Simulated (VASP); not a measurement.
# VNO: single point with PBE

VNO, a sheet with vacuum:

```xyz
3
Lattice="3.1138 0.0025 0.0000 -0.0024 2.9735 0.0000 0.0000 0.0000 28.9423" Properties=species:S:1:pos:R:3 pbc="T T T"
V     0.5049    0.4993    8.4750
N     0.5036    1.9860    9.4264
O     2.0618    0.5005    7.5707
```

* Program: VASP 6.6.1
* Task: single point
* Functional: PBE
* Potentials or basis: VASP PAW PBE potentials, release 64 (V_sv, N, O)
* Cutoff: 520 eV
* k mesh: 6 × 6 × 1
* Occupations: gaussian, width 0.1 eV
* Spin: collinear spin, ferromagnetic start
* Starting moments: [2.0, 0.0, 0.0] μB
* Dipole correction: yes
* Further INCAR settings: ALGO = Normal; EDIFF = 1e-07; NBANDS = 23

The largest force is 0.097 eV/Å, the band gap on the k mesh is 0.83 eV and the net moment is 0.00 μB per cell. The valence electrons inside the program's atomic spheres are V 11.96; N 3.69; O 5.02.

Forces on the atoms (eV/Å):
```
V    0.000  0.000  0.007
N    0.000  0.000  0.090
O    0.000  0.000 -0.097
```

Levels at points of the mesh, in eV from the valence-band top:
Spin up:
| k point | band 10 | band 11 | band 12 | band 13 | band 14 | band 15 |
| --- | --- | --- | --- | --- | --- | --- |
| (0.00, 0.00, 0.00) | -3.48 | -1.63 | -0.13 | 1.21 | 2.78 | 4.83 |
| (0.50, 0.00, 0.00) | -3.02 | -2.80 | -2.12 | 1.07 | 2.51 | 3.00 |
| (0.00, 0.50, 0.00) | -2.70 | -1.82 | -0.25 | 1.28 | 2.65 | 3.82 |
| (0.50, 0.50, 0.00) | -2.38 | -1.24 | 0.00 | 0.83 | 1.05 | 1.46 |
Spin down:
| k point | band 8 | band 9 | band 10 | band 11 | band 12 | band 13 | band 14 | band 15 | band 16 | band 17 |
| --- | --- | --- | --- | --- | --- | --- | --- | --- | --- | --- |
| (0.00, 0.00, 0.00) | -4.65 | -3.54 | -3.48 | -1.63 | -0.13 | 1.21 | 2.78 | 4.83 | 5.25 | 5.59 |
| (0.50, 0.00, 0.00) | -3.44 | -3.21 | -3.02 | -2.80 | -2.12 | 1.07 | 2.51 | 3.00 | 5.53 | 5.99 |
| (0.00, 0.50, 0.00) | -4.34 | -4.26 | -2.70 | -1.82 | -0.25 | 1.28 | 2.65 | 3.82 | 4.16 | 4.37 |
| (0.50, 0.50, 0.00) | -4.45 | -2.61 | -2.38 | -1.24 | 0.00 | 0.83 | 1.05 | 1.46 | 3.42 | 3.89 |

Wall time 20 min on 1 thread of AMD EPYC 7R13, with other jobs on the host, peak memory 0.51 GiB.

Caveat: the moments typed at the start vanished in this run.
